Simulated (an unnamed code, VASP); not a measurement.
## One calculation of Cu3N, two programs

The input POSCAR:

```
Cu3N
1.0
    3.8636903399      0.0000000000      0.0000000000
    0.0000000000      3.8636903399      0.0000000000
    0.0000000000      0.0000000000      3.8636903399
Cu N
3 1
Direct
    0.5000000000      0.0000000000      0.0000000000
    0.0000000000      0.5000000000      0.0000000000
    0.0000000000      0.0000000000      0.5000000000
    0.0000000000      0.0000000000      0.0000000000
```

INCAR.step1

```
SYSTEM = Cu3N
ALGO = Normal
EDIFF = 1E-5
ENCUT = 900
GGA = PE
GGA_COMPAT = .False.
ISMEAR = -1
LASPH = .True.
LCHARG = .False.
LREAL = .False.
LWAVE = .True.
NBANDS = 39
NELM = 120
PREC = Accurate
SIGMA = 0.02
```

INCAR.step2

```
SYSTEM = Cu3N
ALGO = Normal
EDIFF = 1E-6
ENCUT = 900
GGA_COMPAT = .False.
ISIF = 2
ISMEAR = -1
ISTART = 1
LASPH = .True.
LCHARG = .False.
LMIXTAU = .True.
LREAL = .False.
LWAVE = .False.
METAGGA = R2SCAN
NBANDS = 39
NELM = 120
PREC = Accurate
SIGMA = 0.02
```

File KPOINTS:

```
k-points
0
Gamma
  6 6 6
  0 0 0
```

Input for the unnamed code:

```yaml
crystal:
  lattice:
    - [3.8636903399, 0.0, 0.0]
    - [0.0, 3.8636903399, 0.0]
    - [0.0, 0.0, 3.8636903399]
  atoms:
    - { symbol: Cu, position: [0.5, 0.0, 0.0] }
    - { symbol: Cu, position: [0.0, 0.5, 0.0] }
    - { symbol: Cu, position: [0.0, 0.0, 0.5] }
    - { symbol: "N", position: [0.0, 0.0, 0.0] }
kpoints:
  mp_grid: { grid: [6, 6, 6] }
hamiltonian:
  xc: r2scan
scf:
  occupations: { method: fermi_dirac, width: 0.02 }
  n_extra_bands: 5
output:
  forces: true
  stress: true
  eigenvalues: true
```

Alike in both runs: task single point; functional r2SCAN; k mesh 6 × 6 × 6; occupations fermi-dirac, width 0.02 eV; no spin polarisation.

|  | VASP | unnamed code |
| --- | --- | --- |
| version | VASP 6.6.1 | unnamed code |
| potentials or method | VASP PAW PBE potentials, release 64 (Cu_sv_GW, N) | plane waves, PAW |
| plane-wave cutoff (eV) | 900 | 500 |
| valence electrons in the cell | 62 | 62 |

|  | VASP | unnamed code | unnamed code less VASP |
| --- | --- | --- | --- |
| pressure (GPa) | -6.7 | -6.6 | +0.12 |

VASP's potentials were made for PBE, not for r2SCAN. The functional is the same, so the differences come from potentials, cutoffs and numerics.

Time and hardware:

|  | unnamed code | VASP |
| --- | --- | --- |
| wall time | 2.8 s | not given |
| run on | 2 threads | 1 core |
| processor | Arm Neoverse V2 | Intel Xeon Platinum 8259CL (Skylake/Cascade Lake) |
| launch command | `dft run input.yaml --threads 2 --pin off --max-ram 3686MiB --backend cpu --events-out ev --progress --plain --runs-dir out` | `mpirun -np 1 vasp_std > vasp.out` |

Each run was timed once on a host shared with other jobs, which can slow it. A time includes anything else that the run computed. The unnamed code was a development build.
